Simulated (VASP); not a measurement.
Ni:

```
Ni
1.0
    -1.40754    1.40754    1.40754
     1.40754   -1.40754    1.40754
     1.40754    1.40754   -1.40754
Ni
1
Direct
  0.00000 0.00000 0.00000
```

Program: VASP 6.6.1. Alike in all runs: task single point; level revPBE; potentials or basis VASP PAW PBE potentials, release 64 (Ni); no spin polarisation; cell as given; cutoff (eV) 520; smearing fermi-dirac 0.1 eV. Hardware: 1 thread of Intel Xeon 8259CL, with other jobs on the host.

**Question.** Order these runs on this cell by their wall time, lowest first.
A. k mesh 18 × 18 × 18
B. k mesh 16 × 16 × 16
C. k mesh 26 × 26 × 26

**Answer.** B (14 s), A (28 s), C (78 s).

Caveats: the run has no spin polarisation.
